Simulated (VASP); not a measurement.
# Tm (P6_3/mmc) in VASP: single point with PBE

Aim: the single point of Tm with PBE.

All numbers are computed with VASP 6.6.1; they aren't measurements. Logs are shortened: lines on timing, memory, paths and dates and some standing lists are left out, and cuts for length are marked.

**1. The cell of the first run**

Symmetry: P6_3/mmc, No. 194, hexagonal system. Conventional cell: a = 3.543 Å, b = 3.543 Å, c = 5.571 Å, α = 90.00°, β = 90.00°, γ = 120.00°. Tm (site symmetry -6m2) has 12 Tm at 3.46 to 3.54 Å within 4.5 Å.

**2. Single point, PBE, collinear spin, ferromagnetic start**

The input, POSCAR:

```
Tm
1.0
    3.5425993092      0.0000000000      0.0000000000
   -1.7712996546      3.0679809972      0.0000000000
    0.0000000000      0.0000000000      5.5708000000
Tm
2
Direct
    0.3333333333      0.6666666667      0.2500000000
    0.6666666667      0.3333333333      0.7500000000
```

The input, INCAR.step1:

```
  PREC = Accurate
  ENCUT = 520
  EDIFF = 1E-6
  ISMEAR = -1
  SIGMA = 0.05
  LREAL = False
  LASPH = True
  NELM = 150
  ALGO = Normal
  ISIF = 2
  LWAVE = False
  LCHARG = True
  ISPIN = 2
  MAGMOM = 2 2
  LMAXMIX = 6
  GGA = PE
  NBANDS = 34
```

The input, KPOINTS.step1:

```
Automatic mesh
0
Gamma
  11 11 6
```

The input, INCAR.step2:

```
  PREC = Accurate
  ENCUT = 520
  EDIFF = 1E-6
  ISMEAR = -5
  SIGMA = 0.05
  LREAL = False
  LASPH = True
  NELM = 150
  ALGO = Normal
  ISIF = 2
  LWAVE = False
  LCHARG = False
  ISPIN = 2
  MAGMOM = 2 2
  LORBIT = 11
  LMAXMIX = 6
  GGA = PE
  NBANDS = 34
  NEDOS = 2001
  ICHARG = 11
```

The input, KPOINTS.step2:

```
Automatic mesh
0
Gamma
  17 17 9
```

Potentials or basis: VASP PAW PBE potentials, release 64 (Tm).

On the command line:

```console
$ cat potpaw_PBE.64/Tm/POTCAR > POTCAR
$ cp INCAR.step1 INCAR
$ cp KPOINTS.step1 KPOINTS
$ mpirun -np 1 vasp_std > vasp.out
$ cp INCAR.step2 INCAR
$ cp KPOINTS.step2 KPOINTS
$ mpirun -np 1 vasp_std > vasp.out
```

OUTCAR:

```text
PREC = Accurate
   ENCUT = 520
   EDIFF = 1E-6
   ISMEAR = -5
   LREAL = False
   LASPH = True
   NELM = 150
   ISIF = 2
   ISPIN = 2
   LORBIT = 11
   GGA = PE
   ICHARG = 11

 ion  position               nearest neighbor table
   1  0.333  0.667  0.250-   2 3.46   2 3.46   2 3.46   2 3.46   2 3.46   2 3.46
   2  0.667  0.333  0.750-   1 3.46   1 3.46   1 3.46   1 3.46   1 3.46   1 3.46

  LATTYP: Found a hexagonal cell.
 ALAT       =     3.5425993092
 C/A-ratio  =     1.5725176668

  Lattice vectors:

 A1 = (   3.5425993092,   0.0000000000,   0.0000000000)
 A2 = (  -1.7712996546,   3.0679809972,   0.0000000000)
 A3 = (   0.0000000000,   0.0000000000,   5.5708000000)

Analysis of symmetry for initial positions (statically):
=====================================================================
 Subroutine PRICEL returns:
 Original cell was already a primitive cell.

 Routine SETGRP: Setting up the symmetry group for a
 hexagonal supercell.

 Subroutine GETGRP returns: Found 24 space group operations
 (whereof 12 operations were pure point group operations)
 out of a pool of 24 trial point group operations.

The static configuration has the point symmetry D_3d.
 The point group associated with its full space group is D_6h.

Analysis of symmetry for dynamics (positions and initial velocities):
=====================================================================
 Subroutine PRICEL returns:
 Original cell was already a primitive cell.

 Routine SETGRP: Setting up the symmetry group for a
 hexagonal supercell.

 Subroutine GETGRP returns: Found 24 space group operations
 (whereof 12 operations were pure point group operations)
 out of a pool of 24 trial point group operations.

The dynamic configuration has the point symmetry D_3d.
 The point group associated with its full space group is D_6h.

Analysis of structural, dynamic, and magnetic symmetry:
=====================================================================
 Subroutine PRICEL returns:
 Original cell was already a primitive cell.

 Routine SETGRP: Setting up the symmetry group for a
 hexagonal supercell.

 Subroutine GETGRP returns: Found 24 space group operations
 (whereof 12 operations were pure point group operations)
 out of a pool of 24 trial point group operations.

The overall configuration has the point symmetry D_3d.
 The point group associated with its full space group is D_6h.

 Subroutine INISYM returns: Found 24 space group operations
 (whereof 12 operations are pure point group operations),
 and found     1 'primitive' translations

----------------------------------------------------------------------------------------

                                     Primitive cell

  volume of cell :      60.5469

  direct lattice vectors                    reciprocal lattice vectors
     3.542599309  0.000000000  0.000000000     0.282278608  0.162973630  0.000000000
    -1.771299655  3.067980997  0.000000000     0.000000000  0.325947260  0.000000000
     0.000000000  0.000000000  5.570800000     0.000000000  0.000000000  0.179507432

  length of vectors
     3.542599309  3.542599309  5.570800000     0.325947260  0.325947260  0.179507432

  position of ions in fractional coordinates (direct lattice)
     0.333333333  0.666666667  0.250000000
     0.666666667  0.333333333  0.750000000

  ion indices of the primitive-cell ions
   primitive index   ion index
                 1           1
                 2           2

----------------------------------------------------------------------------------------

 KPOINTS: Automatic mesh

Automatic generation of k-mesh.
 Grid dimensions read from file:
 generate k-points for:   17   17    9

 Generating k-lattice:

  Cartesian coordinates                     Fractional coordinates (reciprocal lattice)
     0.016604624  0.009586684  0.000000000     0.058823529  0.000000000  0.000000000
     0.000000000  0.019173368  0.000000000     0.000000000  0.058823529  0.000000000
     0.000000000  0.000000000  0.019945270     0.000000000  0.000000000  0.111111111

  Length of vectors
     0.019173368  0.019173368  0.019945270

  Shift w.r.t. Gamma in fractional coordinates (k-lattice)
     0.000000000  0.000000000  0.000000000

 TETIRR: Found   2533 inequivalent tetrahedra from    15606

 Subroutine IBZKPT returns following result:
 ===========================================

 Found    165 irreducible k-points:

 Following reciprocal coordinates:
            Coordinates               Weight
  0.000000  0.000000  0.000000      1.000000
  0.058824  0.000000  0.000000      6.000000
  0.117647 -0.000000  0.000000      6.000000
  0.176471  0.000000  0.000000      6.000000
  0.235294 -0.000000  0.000000      6.000000
  0.294118  0.000000  0.000000      6.000000
[... 16 lines left out ...]
  0.411765  0.117647  0.000000     12.000000
  0.176471  0.176471  0.000000      6.000000
 [... further k-points ...]
   k-points           NKPTS =    165   k-points in BZ     NKDIM =    165   number of bands    NBANDS=     34
   number of dos      NEDOS =   2001   number of ions     NIONS =      2
   total plane-waves  NPLWV =  32928
   dimension x,y,z NGX =    28 NGY =   28 NGZ =   42
   dimension x,y,z NGXF=    56 NGYF=   56 NGZF=   84
   ions per type =               2
   NGX,Y,Z   is equivalent  to a cutoff of  13.14, 13.14, 12.53 a.u.
   NGXF,Y,Z  is equivalent  to a cutoff of  26.28, 26.28, 25.07 a.u.
 SYSTEM =  unknown system
   PREC   = accura    normal or accurate (medium, high low for compatibility)
   ISTART =      0    job   : 0-new  1-cont  2-samecut
   ICHARG =     11    charge: 1-file 2-atom 10-const
   ISPIN  =      2    spin polarized calculation?
   LNONCOLLINEAR =      F non collinear calculations
   LSORBIT =      F    spin-orbit coupling
   LASPH  =      T    aspherical Exc in radial PAW
   ENCUT  =  520.0 eV  38.22 Ry    6.18 a.u.   6.59  6.59 10.36*2*pi/ulx,y,z
   NELM   =    150;   NELMIN=  2; NELMDL=  0     # of ELM steps
   EDIFF  = 0.1E-05   stopping-criterion for ELM
   LREAL  =      F    real-space projection
   EDIFFG = 0.1E-04   stopping-criterion for IOM
   NSW    =      0    number of steps for IOM
   IBRION =     -1    ionic relax: 0-MD 1-quasi-New 2-CG
   NFREE  =      0    steps in history (QN), initial steepest desc. (CG)
   ISIF   =      2    stress and relaxation
   ISYM   =      2    0-nonsym 1-usesym 2-fastsym
   POTIM  = 0.5000    time-step for ionic-motion
   TEBEG  =    0.0;   TEEND  =   0.0 temperature during run
   PSTRESS=    0.0 pullay stress
   NELECT =      46.0000    total number of electrons
   NUPDOWN=      -1.0000    fix difference up-down
   EMIN   =  10.00;   EMAX   =-10.00  energy-range for DOS
   EFERMI =   0.00;   METHOD = LEGACY
   ISMEAR =    -5;   SIGMA  =   0.05  broadening in eV -4-tet -1-fermi 0-gaus
   EFERMI_NEDOS =   21; number of points for ismear=-14 and -15
   IALGO  =     38    algorithm
   IMIX   =      4    mixing-type and parameters
     AMIX     =   0.40;   BMIX     =  1.00
     AMIX_MAG =   1.60;   BMIX_MAG =  1.00
  volume/ion in A,a.u.               =      30.27       204.30
  Fermi-wavevector in a.u.,A,eV,Ry     =   1.493815  2.822900 30.361155  2.231482
  Thomas-Fermi vector in A             =   2.606167
   LORBIT       =     11    0 simple, 1 ext, 2 COOP (PROOUT), +10 PAW based schemes
   GGA     = PE    functional components
   LHFCALC =     F    Hartree Fock is set to
   AEXX    =    0.0000 exact exchange contribution
   IVDW    =     0    specifies the selected vdW correction
   LEPSILON=     F    determine dielectric tensor
   LRPA    =     F    only Hartree local field effects (RPA)
 spin polarized calculation
 Fermi weights with tetrahedron method with Bloechl corrections
  energy-cutoff  :      520.00
  volume of cell :       60.55
 maximum number of plane-waves:      1665
 NGX is ok and might be reduce to    28

 number of electron      46.0000020 magnetization       2.1753363

 Free energy of the ion-electron system (eV)
  ---------------------------------------------------
  ext. energy  EPLUGINS =         0.00000000
  ---------------------------------------------------
  free energy    TOTEN  =        -7.98367600 eV

  energy without entropy =       -7.98367600  energy(sigma->0) =       -7.98367600

 E-fermi :   2.2198     XC(G=0): -10.2516

 val. band max:        2.2536664074   @ k =   0.1765   0.1765   0.0000
 cond. band min:       2.2083392735   @ k =   0.3529   0.0588   0.1111
 fundamental gap:     -0.0453271339
 Fermi energy:         2.2198083107

 spin component 1

 k-point     1 :       0.0000    0.0000    0.0000
  band No.  band energies     occupation
      1     -48.2014      1.00000
      2     -48.1519      1.00000
      3     -21.7764      1.00000
      4     -21.2106      1.00000
      5     -21.2106      1.00000
      6     -21.1097      1.00000
[... 26 lines left out ...]
     33       8.7843      0.00000
     34       8.7847      0.00000
[... 820 lines left out ...]
      4     -21.4457      1.00000
      5     -21.4429      1.00000
      6     -21.2850      1.00000
[... 26 lines left out ...]
     33       9.4351      0.00000
     34      10.6073      0.00000

 [... further k-points ...]

 spin component 2

 k-point     1 :       0.0000    0.0000    0.0000
  band No.  band energies     occupation
      1     -47.6625      1.00000
      2     -47.6099      1.00000
      3     -21.4472      1.00000
      4     -20.8623      1.00000
      5     -20.8623      1.00000
      6     -20.7560      1.00000
[... 26 lines left out ...]
     33       8.8286      0.00000
     34       8.8299      0.00000
[... 820 lines left out ...]
      4     -21.1128      1.00000
      5     -21.1090      1.00000
      6     -20.9423      1.00000
[... 26 lines left out ...]
     33       9.4948      0.00000
     34      10.5409      0.00000

 [... further k-points ...]

------------------------ aborting loop because EDIFF is reached ----------------------------------------

  FORCE on cell =-STRESS in cart. coord.  units (eV):
  Direction    XX          YY          ZZ          XY          YZ          ZX
  --------------------------------------------------------------------------------------
  -------------------------------------------------------------------------------------
  Total        6.8154444      6.8154444      7.8517268      0.0000000     -0.0000000      0.0000000
  in kB      180.3484827    180.3484827    207.7703137      0.0000000     -0.0000000      0.0000000
  external PRESSURE =     189.4890931 kB  Pullay stress =       0.0000000 kB

 VOLUME and BASIS-vectors are now :
 -----------------------------------------------------------------------------
  energy-cutoff  :      520.00
  volume of cell :       60.55
      direct lattice vectors                 reciprocal lattice vectors
     3.542599309  0.000000000  0.000000000     0.282278608  0.162973630  0.000000000
    -1.771299655  3.067980997  0.000000000     0.000000000  0.325947260  0.000000000
     0.000000000  0.000000000  5.570800000     0.000000000  0.000000000  0.179507432

 POSITION                                       TOTAL-FORCE (eV/Angst)
 -----------------------------------------------------------------------------------
     -0.00000      2.04532      1.39270         0.000000      0.000000      0.000000
      1.77130      1.02266      4.17810        -0.000000      0.000000      0.000000
 -----------------------------------------------------------------------------------
    total drift:                                0.000000     -0.000000      0.000000

  FREE ENERGIE OF THE ION-ELECTRON SYSTEM (eV)
  ---------------------------------------------------
  free  energy   TOTEN  =        -7.9836760000 eV

  energy  without entropy=       -7.9836760000  energy(sigma->0) =       -7.98367600

 total charge

# of ion       s       p       d       f       tot
--------------------------------------------------
    1        2.221   5.947   0.423  12.464  21.055
    2        2.221   5.947   0.423  12.464  21.055
--------------------------------------------------
tot          4.442  11.894   0.846  24.928  42.110

 magnetization (x)

# of ion       s       p       d       f       tot
--------------------------------------------------
    1        0.003  -0.041  -0.063   1.333   1.232
    2        0.003  -0.041  -0.063   1.333   1.232
--------------------------------------------------
tot          0.006  -0.083  -0.126   2.667   2.463
```

Run time: 11 min. Hardware: 1 thread of Intel Xeon 6975P-C (Granite Rapids), shared host; peak memory 0.56 GiB.

What came out:

```yaml
Net_moment: 2.18 μB per cell
Site_moments: Tm +1.23 μB
Valence_electrons_inside_the_program's_atomic_spheres: Tm 21.05
```

Caveat: the magnetic or orbital state may not be the lowest; spin-orbit coupling is left out, which moves the levels of the heavy elements; semilocal functionals describe open f shells poorly, which spoils levels, moments and volumes.
